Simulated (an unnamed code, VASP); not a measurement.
# Two plane-wave programs on MgSe

```xyz
4
Lattice="4.2195 0.0000 0.0000 -2.1097 3.6542 0.0000 0.0000 0.0000 6.7847" Properties=species:S:1:pos:R:3 pbc="T T T"
Mg    2.1097    1.2181    3.3764
Mg    0.0000    2.4361    6.7688
Se    2.1097    1.2181    5.9525
Se    0.0000    2.4361    2.5602
```

Alike in both runs: functional PBEsol; k mesh 8 × 8 × 4; occupations fermi-dirac, width 0.08 eV; no spin polarisation.

The unnamed code relaxed the structure, and its values are those at the end. VASP's run is a single point on that final structure, the one shown.

|  | VASP | unnamed code |
| --- | --- | --- |
| version | VASP 6.6.1 | unnamed code |
| potentials or method | VASP PAW PBE potentials, release 64 (Mg, Se) | PAW with the unnamed code's default frozen-core files, scalar-relativistic |
| plane-wave cutoff (eV) | 600 | 420 |
| valence electrons in the cell | 16 | 52 |

|  | VASP | unnamed code | unnamed code less VASP |
| --- | --- | --- | --- |
| pressure (GPa) | 0.0 | 0.0 | 0.00 |

VASP's potentials were made for PBE, not for PBEsol. The functional is the same, so the differences come from potentials, cutoffs and numerics. VASP's potentials hold 16 valence electrons a cell and the unnamed code's 52, so a difference there can come from the potentials and not from the codes.

Time and hardware:

|  | unnamed code | VASP |
| --- | --- | --- |
| wall time | 11 s | not given |
| run on | 2 threads | 1 core |
| processor | Intel Xeon Platinum 8488C (Sapphire Rapids) | Intel Xeon 6975P-C (Granite Rapids) |
| launch command | `dft run input.yaml --threads 2 --pin off --max-ram 6144MiB --backend cpu --events-out ev --progress --plain --runs-dir out` | `mpirun -np 1 vasp_std > vasp.out` |

Each time is that of a single run on a shared host, so it is rough. The unnamed code's time covers its whole relaxation, of 4 steps. The unnamed code was a development build. These times show the scale of the cost.
